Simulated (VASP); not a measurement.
# Si (P1) in VASP: single point with HSE06

Aim: the single point of Si with HSE06.

Everything below comes from runs of VASP 6.6.1. Logs are shortened: lines on timing, memory, paths and dates and some standing lists are left out, and cuts for length are marked.

## 1. The cell of the first run

The typed cell holds 15 atoms: a = 10.860 Å, b = 5.430 Å, c = 5.430 Å, α = 90.00°, β = 90.00°, γ = 90.00°.

## 2. Single point, HSE06

The input, POSCAR:

```
Si
1.0
   10.8600000000      0.0000000000      0.0000000000
    0.0000000000      5.4300000000      0.0000000000
    0.0000000000      0.0000000000      5.4300000000
Si
15
Direct
    0.1375740000      0.0676860000      0.2211590000
    0.1398620000      0.5746580000      0.7304090000
    0.3909240000      0.0742970000      0.7276950000
    0.2574690000      0.3207770000      0.4802250000
    0.2617400000      0.8177910000      0.9807610000
    0.5114750000      0.3159760000      0.9835420000
    0.5049700000      0.8276100000      0.4830310000
    0.6387240000      0.0664420000      0.2258840000
    0.6413080000      0.5692360000      0.7369880000
    0.8881870000      0.0679860000      0.7283270000
    0.8859650000      0.5743010000      0.2314170000
    0.7606760000      0.3129470000      0.4860220000
    0.7644030000      0.8259770000      0.9692560000
    0.0132100000      0.3211360000      0.9701620000
    0.0075500000      0.8325670000      0.4815200000
```

The input, INCAR.step1:

```
PREC = Accurate
ENCUT = 400
EDIFF = 1E-5
ISMEAR = 0
SIGMA = 0.01
LREAL = False
LASPH = True
NELM = 120
ALGO = Normal
ISIF = 2
LWAVE = True
LCHARG = False
GGA = PE
NBANDS = 43
GGA_COMPAT = False
```

The input, INCAR.step2:

```
PREC = Accurate
ENCUT = 400
EDIFF = 1E-6
ISMEAR = 0
SIGMA = 0.01
LREAL = False
LASPH = True
NELM = 120
ALGO = Normal
ISIF = 2
LWAVE = False
LCHARG = False
GGA = PE
LHFCALC = True
HFSCREEN = 0.2079
PRECFOCK = Fast
ISTART = 1
NBANDS = 43
GGA_COMPAT = False
```

The input, KPOINTS:

```
regular mesh
0
Gamma
  1 1 1
```

Potentials or basis: VASP PAW PBE potentials, release 64 (Si).

Command:

```
$ cat potpaw_PBE.64/Si/POTCAR > POTCAR
$ cp INCAR.step1 INCAR
$ mpirun -np 1 vasp_gam > vasp.out
$ cp INCAR.step2 INCAR
$ mpirun -np 1 vasp_gam > vasp.out
```

OUTCAR:

```text
PREC = Accurate
   ENCUT = 400
   EDIFF = 1E-6
   ISMEAR = 0
   LREAL = False
   LASPH = True
   NELM = 120
   ISIF = 2
   GGA = PE
   LHFCALC = True
   HFSCREEN = 0.2079
   PRECFOCK = Fast
   ISTART = 1

 ion  position               nearest neighbor table
   1  0.138  0.068  0.221-   5 2.32   4 2.36  14 2.36  15 2.37
   2  0.140  0.575  0.730-   5 2.31   4 2.32  14 2.34  15 2.42
   3  0.391  0.074  0.728-   7 2.26   6 2.32   4 2.39   5 2.41
   4  0.257  0.321  0.480-   2 2.32   1 2.36   3 2.39
   5  0.262  0.818  0.981-   2 2.31   1 2.32   3 2.41
   6  0.511  0.316  0.984-   3 2.32   8 2.34   9 2.38
   7  0.505  0.828  0.483-   3 2.26   8 2.40   9 2.46
   8  0.639  0.066  0.226-   6 2.34  13 2.35  12 2.35   7 2.40
   9  0.641  0.569  0.737-  13 2.31  12 2.34   6 2.38   7 2.46
  10  0.888  0.068  0.728-  15 2.26  13 2.29  12 2.33  14 2.34
  11  0.886  0.574  0.231-  15 2.36  13 2.37  12 2.40  14 2.41
  12  0.761  0.313  0.486-  10 2.33   9 2.34   8 2.35  11 2.40
  13  0.764  0.826  0.969-  10 2.29   9 2.31   8 2.35  11 2.37
  14  0.013  0.321  0.970-  10 2.34   2 2.34   1 2.36  11 2.41
  15  0.008  0.833  0.482-  10 2.26  11 2.36   1 2.37   2 2.42

  LATTYP: Found a simple tetragonal cell.
 ALAT       =     5.4300000000
 C/A-ratio  =     2.0000000000

  Lattice vectors:

 A1 = (   0.0000000000,   5.4300000000,   0.0000000000)
 A2 = (   0.0000000000,   0.0000000000,   5.4300000000)
 A3 = (  10.8600000000,   0.0000000000,   0.0000000000)

Analysis of symmetry for initial positions (statically):
=====================================================================
 Subroutine PRICEL returns:
 Original cell was already a primitive cell.

 Routine SETGRP: Setting up the symmetry group for a
 simple tetragonal supercell.

 Subroutine GETGRP returns: Found  1 space group operations
 (whereof  1 operations were pure point group operations)
 out of a pool of 16 trial point group operations.

The static configuration has the point symmetry C_1 .

Analysis of symmetry for dynamics (positions and initial velocities):
=====================================================================
 Subroutine PRICEL returns:
 Original cell was already a primitive cell.

 Routine SETGRP: Setting up the symmetry group for a
 simple tetragonal supercell.

 Subroutine GETGRP returns: Found  1 space group operations
 (whereof  1 operations were pure point group operations)
 out of a pool of 16 trial point group operations.

The dynamic configuration has the point symmetry C_1 .

 Subroutine INISYM returns: Found  1 space group operations
 (whereof  1 operations are pure point group operations),
 and found     1 'primitive' translations

----------------------------------------------------------------------------------------

                                     Primitive cell

  volume of cell :     320.2060

  direct lattice vectors                    reciprocal lattice vectors
    10.860000000  0.000000000  0.000000000     0.092081031  0.000000000  0.000000000
     0.000000000  5.430000000  0.000000000     0.000000000  0.184162063  0.000000000
     0.000000000  0.000000000  5.430000000     0.000000000  0.000000000  0.184162063

  length of vectors
    10.860000000  5.430000000  5.430000000     0.092081031  0.184162063  0.184162063

  position of ions in fractional coordinates (direct lattice)
     0.137574000  0.067686000  0.221159000
     0.139862000  0.574658000  0.730409000
     0.390924000  0.074297000  0.727695000
     0.257469000  0.320777000  0.480225000
     0.261740000  0.817791000  0.980761000
     0.511475000  0.315976000  0.983542000
     0.504970000  0.827610000  0.483031000
     0.638724000  0.066442000  0.225884000
     0.641308000  0.569236000  0.736988000
     0.888187000  0.067986000  0.728327000
     0.885965000  0.574301000  0.231417000
     0.760676000  0.312947000  0.486022000
     0.764403000  0.825977000  0.969256000
     0.013210000  0.321136000  0.970162000
     0.007550000  0.832567000  0.481520000

  ion indices of the primitive-cell ions
   primitive index   ion index
                 1           1
                 2           2
                 3           3
                 4           4
                 5           5
                 6           6
                 7           7
                 8           8
                 9           9
                10          10
                11          11
                12          12
                13          13
                14          14
                15          15

----------------------------------------------------------------------------------------

 KPOINTS: regular mesh

Automatic generation of k-mesh.
 Grid dimensions read from file:
 generate k-points for:    1    1    1

 Generating k-lattice:

  Cartesian coordinates                     Fractional coordinates (reciprocal lattice)
     0.092081031  0.000000000  0.000000000     1.000000000  0.000000000  0.000000000
     0.000000000  0.184162063  0.000000000     0.000000000  1.000000000  0.000000000
     0.000000000  0.000000000  0.184162063     0.000000000  0.000000000  1.000000000

  Length of vectors
     0.092081031  0.184162063  0.184162063

  Shift w.r.t. Gamma in fractional coordinates (k-lattice)
     0.000000000  0.000000000  0.000000000

 Subroutine IBZKPT returns following result:
 ===========================================

 Found      1 irreducible k-points:

 Following reciprocal coordinates:
            Coordinates               Weight
  0.000000  0.000000  0.000000      1.000000
   k-points           NKPTS =      1   k-points in BZ     NKDIM =      1   number of bands    NBANDS=     43
   number of dos      NEDOS =    301   number of ions     NIONS =     15
   total plane-waves  NPLWV =  93312
   dimension x,y,z NGX =    72 NGY =   36 NGZ =   36
   dimension x,y,z NGXF=   144 NGYF=   72 NGZF=   72
   ions per type =              15
   NGX,Y,Z   is equivalent  to a cutoff of  11.02, 11.02, 11.02 a.u.
   NGXF,Y,Z  is equivalent  to a cutoff of  22.04, 22.04, 22.04 a.u.
 SYSTEM =  unknown system
   PREC   = accura    normal or accurate (medium, high low for compatibility)
   ISTART =      1    job   : 0-new  1-cont  2-samecut
   ICHARG =      0    charge: 1-file 2-atom 10-const
   ISPIN  =      1    spin polarized calculation?
   LNONCOLLINEAR =      F non collinear calculations
   LSORBIT =      F    spin-orbit coupling
   LASPH  =      T    aspherical Exc in radial PAW
   ENCUT  =  400.0 eV  29.40 Ry    5.42 a.u.  17.71  8.85  8.85*2*pi/ulx,y,z
   NELM   =    120;   NELMIN=  2; NELMDL=  0     # of ELM steps
   EDIFF  = 0.1E-05   stopping-criterion for ELM
   LREAL  =      F    real-space projection
   EDIFFG = 0.1E-04   stopping-criterion for IOM
   NSW    =      0    number of steps for IOM
   IBRION =     -1    ionic relax: 0-MD 1-quasi-New 2-CG
   NFREE  =      0    steps in history (QN), initial steepest desc. (CG)
   ISIF   =      2    stress and relaxation
   ISYM   =      3    0-nonsym 1-usesym 2-fastsym
   POTIM  = 0.5000    time-step for ionic-motion
   TEBEG  =    0.0;   TEEND  =   0.0 temperature during run
   PSTRESS=    0.0 pullay stress
   NELECT =      60.0000    total number of electrons
   NUPDOWN=      -1.0000    fix difference up-down
   EMIN   =  10.00;   EMAX   =-10.00  energy-range for DOS
   EFERMI =   0.00;   METHOD = LEGACY
   ISMEAR =     0;   SIGMA  =   0.01  broadening in eV -4-tet -1-fermi 0-gaus
   EFERMI_NEDOS =   21; number of points for ismear=-14 and -15
   IALGO  =     38    algorithm
   IMIX   =      1    mixing-type and parameters
     AMIX     =   0.40;   BMIX     =  1.00
     AMIX_MAG =   1.60;   BMIX_MAG =  1.00
  volume/ion in A,a.u.               =      21.35       144.06
  Fermi-wavevector in a.u.,A,eV,Ry     =   0.936804  1.770303 11.940497  0.877602
  Thomas-Fermi vector in A             =   2.063851
   LORBIT       =      0    0 simple, 1 ext, 2 COOP (PROOUT), +10 PAW based schemes
   GGA     = PE    functional components
   LHFCALC =     T    Hartree Fock is set to
   PRECFOCK=fast      Normal, Fast or Accurate (Low or Medium for compatibility)
   ENCUT4O =  -1.0   cutoff for four orbital integrals eV
   NKREDX  =     1    reduce k-point grid by
   NKREDY  =     1    reduce k-point grid by
   NKREDZ  =     1    reduce k-point grid by
   AEXX    =    0.2500 exact exchange contribution
   HFSCREEN=    0.2079 screening length (either q_TF or 0.3 A-1)
   HFSCREENC=   0.2079 screening length for correlation (either q_TF or 0.3 A-1)
   ENCUTFOCK=  -1.0 apply spherical cutoff to Coloumb kernel
   IVDW    =     0    specifies the selected vdW correction
   LEPSILON=     F    determine dielectric tensor
   LRPA    =     F    only Hartree local field effects (RPA)
 non-spin polarized calculation
 Gauss-broadening in eV      SIGMA  =   0.01
  energy-cutoff  :      400.00
  volume of cell :      320.21
 maximum number of plane-waves:      2926
 NGX is ok and might be reduce to    70

 number of electron      59.9999999 magnetization

 Free energy of the ion-electron system (eV)
  ---------------------------------------------------
  ext. energy  EPLUGINS =         0.00000000
  ---------------------------------------------------
  free energy    TOTEN  =       -86.24486856 eV

  energy without entropy =      -86.24486856  energy(sigma->0) =      -86.24486856

 E-fermi :   5.7842     XC(G=0):  -7.6185

 val. band max:        5.7277825144   @ k =   0.0000   0.0000   0.0000
 cond. band min:       6.3426983394   @ k =   0.0000   0.0000   0.0000
 fundamental gap:      0.6149158249
 Fermi energy:         5.7842430545

 k-point     1 :       0.0000    0.0000    0.0000
  band No.  band energies     occupation
      1      -8.2528      2.00000
      2      -7.0782      2.00000
      3      -6.6816      2.00000
      4      -4.0335      2.00000
      5      -3.9010      2.00000
      6      -3.8300      2.00000
[... 34 lines left out ...]
     41       8.6995      0.00000
     42       8.7955      0.00000
 [bands above 42 left out]

------------------------ aborting loop because EDIFF is reached ----------------------------------------

  FORCE on cell =-STRESS in cart. coord.  units (eV):
  Direction    XX          YY          ZZ          XY          YZ          ZX
  --------------------------------------------------------------------------------------
  -------------------------------------------------------------------------------------
  Total      -12.8615254     10.3290726      9.6471964     -0.5555102      3.6634520     -1.5611834
  in kB      -64.3537082     51.6823707     48.2705470     -2.7795412     18.3303856     -7.8115105
  external PRESSURE =      11.8664031 kB  Pullay stress =       0.0000000 kB

 VOLUME and BASIS-vectors are now :
 -----------------------------------------------------------------------------
  energy-cutoff  :      400.00
  volume of cell :      320.21
      direct lattice vectors                 reciprocal lattice vectors
    10.860000000  0.000000000  0.000000000     0.092081031  0.000000000  0.000000000
     0.000000000  5.430000000  0.000000000     0.000000000  0.184162063  0.000000000
     0.000000000  0.000000000  5.430000000     0.000000000  0.000000000  0.184162063

 POSITION                                       TOTAL-FORCE (eV/Angst)
 -----------------------------------------------------------------------------------
      1.49405      0.36753      1.20089         0.010444      0.202820      0.349614
      1.51890      3.12039      3.96612        -0.312679      0.361367     -0.297220
      4.24543      0.40343      3.95138        -1.105679      0.017488      0.317312
      2.79611      1.74182      2.60762        -0.407745     -0.409886      0.114688
      2.84250      4.44061      5.32553        -0.027581      0.457038     -0.426863
      5.55462      1.71575      5.34063         1.012110      0.075398     -0.289353
      5.48397      4.49392      2.62286         1.694065     -0.390764      0.049144
      6.93654      0.36078      1.22655        -0.363610     -0.240146      0.195550
      6.96460      3.09095      4.00184        -0.943454      0.166419     -0.521447
      9.64571      0.36916      3.95482        -0.192071      0.713362      0.092971
      9.62158      3.11845      1.25659        -0.196120     -0.579599     -0.176255
      8.26094      1.69930      2.63910         0.175843      0.415290     -0.340189
      8.30142      4.48506      5.26306         0.192389     -0.195750      0.729682
      0.14346      1.74377      5.26798        -0.168817      0.190118      0.561738
      0.08199      4.52084      2.61465         0.632904     -0.783155     -0.359371
 -----------------------------------------------------------------------------------
    total drift:                               -0.000214     -0.000017     -0.000154

  FREE ENERGIE OF THE ION-ELECTRON SYSTEM (eV)
  ---------------------------------------------------
  free  energy   TOTEN  =       -86.2448685648 eV

  energy  without entropy=      -86.2448685648  energy(sigma->0) =      -86.24486856
```

It took 84 s on 1 thread of Intel Xeon (Emerald Rapids), shared host; peak memory 0.36 GiB.

What came out:

```
Free energy   : -86.2449 eV
Pressure      : 1.2 GPa
Largest force : 1.739 eV/Å
```

Forces in eV/Å, atoms in the order of the input:
```
Si   0.010  0.203  0.350
Si  -0.313  0.361 -0.297
Si  -1.106  0.017  0.317
Si  -0.408 -0.410  0.115
Si  -0.028  0.457 -0.427
Si   1.012  0.075 -0.289
Si   1.694 -0.391  0.049
Si  -0.364 -0.240  0.196
Si  -0.943  0.166 -0.521
Si  -0.192  0.713  0.093
Si  -0.196 -0.580 -0.176
Si   0.176  0.415 -0.340
Si   0.192 -0.196  0.730
Si  -0.169  0.190  0.562
Si   0.633 -0.783 -0.359
```

Stress tensor (GPa, compression positive):
```
-6.44 -0.28 -0.78
-0.28  5.17  1.83
-0.78  1.83  4.83
```

Levels at points of the mesh, in eV from the Fermi level:
| k point | band 27 | band 28 | band 29 | band 30 | band 31 | band 32 | band 33 | band 34 |
| --- | --- | --- | --- | --- | --- | --- | --- | --- |
| (0.00, 0.00, 0.00) | -2.70 | -1.97 | -1.80 | -0.06 | 0.56 | 0.61 | 0.63 | 0.69 |

Caveat: the k points lie up to 1.16 Å⁻¹ apart, too coarse for converged energies, forces and pressures; the PAW data sets were made with another functional, which shifts forces and pressure a little.
